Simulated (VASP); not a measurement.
Input of a VASP 6.6.1 run:

File POSCAR:

```
Ni
1.0
    0.0000000000      1.7619350000      1.7619350000
    1.7619350000      0.0000000000      1.7619350000
    1.7619350000      1.7619350000      0.0000000000
Ni
1
Direct
    0.0000000000      0.0000000000      0.0000000000
```

INCAR.step1

```
SYSTEM = Ni
ALGO = Normal
EDIFF = 1E-5
ENCUT = 660
GGA = PE
GGA_COMPAT = .False.
ISMEAR = -1
ISPIN = 2
LASPH = .True.
LCHARG = .False.
LMAXMIX = 4
LREAL = .False.
LWAVE = .True.
MAGMOM = 1
NBANDS = 15
NELM = 200
PREC = Accurate
SIGMA = 0.15
```

INCAR.step2

```
SYSTEM = Ni
ALGO = Normal
EDIFF = 1E-6
ENCUT = 660
GGA_COMPAT = .False.
ISIF = 2
ISMEAR = -1
ISPIN = 2
ISTART = 1
LASPH = .True.
LCHARG = .False.
LMAXMIX = 4
LMIXTAU = .True.
LORBIT = 11
LREAL = .False.
LWAVE = .False.
MAGMOM = 1
METAGGA = R2SCAN
NBANDS = 15
NELM = 200
PREC = Accurate
SIGMA = 0.15
```

KPOINTS

```
k-points
0
Gamma
  13 13 13
  0 0 0
```

Potentials or basis: VASP PAW PBE potentials, release 64 (Ni).

Run with:

```console
$ cat potpaw_PBE.64/Ni/POTCAR > POTCAR
$ cp INCAR.step1 INCAR
$ mpirun -np 1 vasp_std > vasp.out
$ cp INCAR.step2 INCAR
$ mpirun -np 1 vasp_std > vasp.out
```

Question: What does it give for the pressure?

Answer: -7.1 GPa.

Question: Estimate the site moments.

Answer: Ni +0.72 μB.

Question: What does it give for the net moment?

Answer: 0.70 μB per cell.

Caveat: the cell stands under tension; the PAW data sets were made with another functional, which shifts forces and pressure a little.

Timing: the r2SCAN single point behind this took 2.5 min on one MPI rank of Intel Xeon 8481C. The host was shared with other jobs, which can slow a run.
